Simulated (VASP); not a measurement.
Set up this calculation in VASP 6.6.1, as the native input.

| Quantity | Value |
| --- | --- |
| Task | single point |
| Functional | r2SCAN |
| Potentials or basis | VASP PAW PBE potentials, release 64 (Ga_d, As) |
| Cutoff | 520 eV |
| k mesh | 8 × 8 × 8 |
| Occupations | fermi-dirac, width 0.02 eV |
| Spin | non-collinear spin, zero start, spin-orbit coupling |
| Starting moments | [[0.0, 0.0, 0.0], [0.0, 0.0, 0.0]] μB |
| Dipole correction | no |
| Further INCAR settings | ALGO = Normal; EDIFF = 1e-07; NBANDS = 30 |

GaAs:

```
CELL_PARAMETERS angstrom
0.00000 2.86142 2.80908
2.86142 0.00000 2.80908
2.86142 2.86142 0.00000
ATOMIC_POSITIONS crystal
Ga 0.00000 0.00000 0.00000
As 0.25000 0.25000 0.25000
```

This cell differs from its parent crystal: epitaxial xy strain +1.0%.

These files were run (other wordings do the same):

POSCAR

```
GaAs
1.0
    0.0000000000      2.8614159464      2.8090795023
    2.8614159464      0.0000000000      2.8090795023
    2.8614159464      2.8614159464      0.0000000000
Ga As
1 1
Direct
    0.0000000000      0.0000000000      0.0000000000
    0.2500000000      0.2500000000      0.2500000000
```

INCAR.step1

```
ALGO = Normal
EDIFF = 1E-4
ENCUT = 520
GGA = PE
GGA_COMPAT = False
ISMEAR = -1
LASPH = True
LCHARG = False
LREAL = False
LSORBIT = True
LWAVE = True
MAGMOM = 0 0 0 0 0 0
NBANDS = 30
NELM = 150
PREC = Accurate
SIGMA = 0.02
```

INCAR.step2

```
ALGO = Normal
EDIFF = 1E-7
ENCUT = 520
GGA_COMPAT = False
ISIF = 2
ISMEAR = -1
ISTART = 1
LASPH = True
LCHARG = False
LMIXTAU = True
LORBIT = 11
LORBMOM = True
LREAL = False
LSORBIT = True
LWAVE = False
MAGMOM = 0 0 0 0 0 0
METAGGA = R2SCAN
NBANDS = 30
NELM = 150
PREC = Accurate
SIGMA = 0.02
```

KPOINTS

```
k-points
0
Gamma
  8 8 8
```

Potentials or basis: VASP PAW PBE potentials, release 64 (Ga_d, As).

Run with:

```sh
$ cat potpaw_PBE.64/Ga_d/POTCAR potpaw_PBE.64/As/POTCAR > POTCAR
$ cp INCAR.step1 INCAR
$ mpirun -np 1 vasp_ncl > vasp.out
$ cp INCAR.step2 INCAR
$ mpirun -np 1 vasp_ncl > vasp.out
```

Results of the run:

```json
{
  "Pressure": "-0.7 GPa",
  "Net moment": "0.00 μB per cell",
  "Valence electrons inside the program's atomic spheres": "Ga 11.62; As 2.86"
}
```

Caveat: the cell differs from its parent crystal (epitaxial xy strain +1.0%); the PAW data sets were made with another functional, which shifts forces and pressure a little.

Run time: 34 min on 1 thread of Oxide Virtual Turin-like Processor (shared host), peak memory 0.41 GiB.
